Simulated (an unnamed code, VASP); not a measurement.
# Sn3GeO4 in VASP and in the unnamed code

File INCAR:

```
SYSTEM = Sn3GeO4
ALGO = Normal ; EDIFF = 1E-6
ENCUT = 520 ; GGA = PE
ISIF = 2 ; ISMEAR = 0
LASPH = .TRUE. ; LCHARG = .TRUE.
LELF = .TRUE. ; LREAL = .FALSE.
LVHAR = .TRUE. ; LWAVE = .FALSE.
NBANDS = 50 ; NELM = 80
PREC = Accurate ; SIGMA = 0.1
```

Contents of KPOINTS:

```
k-points
0
G
  4 4 2
  0 0 0
```

File POSCAR:

```
Sn3GeO4
1.0
    3.8105637000      0.0000000000      0.0000000000
    0.0000000000      3.8105637000      0.0000000000
    0.0000000000      0.0000000000      9.8978652000
Sn Ge O
3 1 4
Direct
    0.5000000000      0.5000000000      0.1243020000
    0.5000000000      0.5000000000      0.6092240000
    0.0000000000      0.0000000000      0.8857500000
    0.0000000000      0.0000000000      0.3918130000
    0.0000000000      0.5000000000      0.0045120000
    0.0000000000      0.5000000000      0.4899430000
    0.5000000000      0.0000000000      0.0045120000
    0.5000000000      0.0000000000      0.4899430000
```

Input for the unnamed code:

```yaml
crystal:
  lattice:
    - [3.8105637, 0.0, 0.0]
    - [0.0, 3.8105637, 0.0]
    - [0.0, 0.0, 9.8978652]
  atoms:
    - { symbol: Sn, position: [0.5, 0.5, 0.124302] }
    - { symbol: Sn, position: [0.5, 0.5, 0.609224] }
    - { symbol: Sn, position: [0.0, 0.0, 0.88575] }
    - { symbol: Ge, position: [0.0, 0.0, 0.391813] }
    - { symbol: O, position: [0.0, 0.5, 0.004512] }
    - { symbol: O, position: [0.0, 0.5, 0.489943] }
    - { symbol: O, position: [0.5, 0.0, 0.004512] }
    - { symbol: O, position: [0.5, 0.0, 0.489943] }
basis:
  ecutwfc: 420
kpoints:
  mp_grid: { grid: [4, 4, 2] }
hamiltonian:
  xc: pbe
scf:
  occupations: { method: gaussian, width: 0.1 }
  lower_state_search: "off"
output:
  forces: true
  stress: true
  eigenvalues: true
```

Alike in both runs: task single point; functional PBE; k mesh 4 × 4 × 2; occupations gaussian, width 0.1 eV; no spin polarisation.

```csv
,VASP,unnamed code
version,VASP 6.6.1,unnamed code
potentials or method,"VASP PAW PBE potentials, release 64 (Sn_d, Ge_d, O)","scalar-relativistic, plane waves, PAW"
plane-wave cutoff (eV),520,420
valence electrons in the cell,80,80
```

|  | VASP | unnamed code | unnamed code less VASP |
| --- | --- | --- | --- |
| gap on the k mesh at the Fermi level (eV) | 0.93 | 0.92 | -0.013 |
| least direct gap on the mesh (eV) | 1.63 | 1.67 | +0.037 |
| pressure (GPa) | 0.2 | 0.1 | -0.18 |
| rms of the force components (eV/Å) | 0.030 | 0.005 | -0.0252 |

Atom by atom the forces differ by 0.031 eV/Å (rms over components).

Run times:

|  | VASP | unnamed code |
| --- | --- | --- |
| wall time | not given | 2.3 s |
| run on | 1 core | 4 threads |
| processor | AMD EPYC 9R45 (Zen 5) | Arm Neoverse V1 |
| launch command | `mpirun -np 1 vasp_std > vasp.out` | `dft run input.yaml --threads 4 --pin off --max-ram 8192MiB --backend cpu --events-out ev --progress --plain --runs-dir out` |

Each time is that of a single run on a host shared with other jobs, which can slow it. A time includes anything else that the run computed. The unnamed code was a development build.
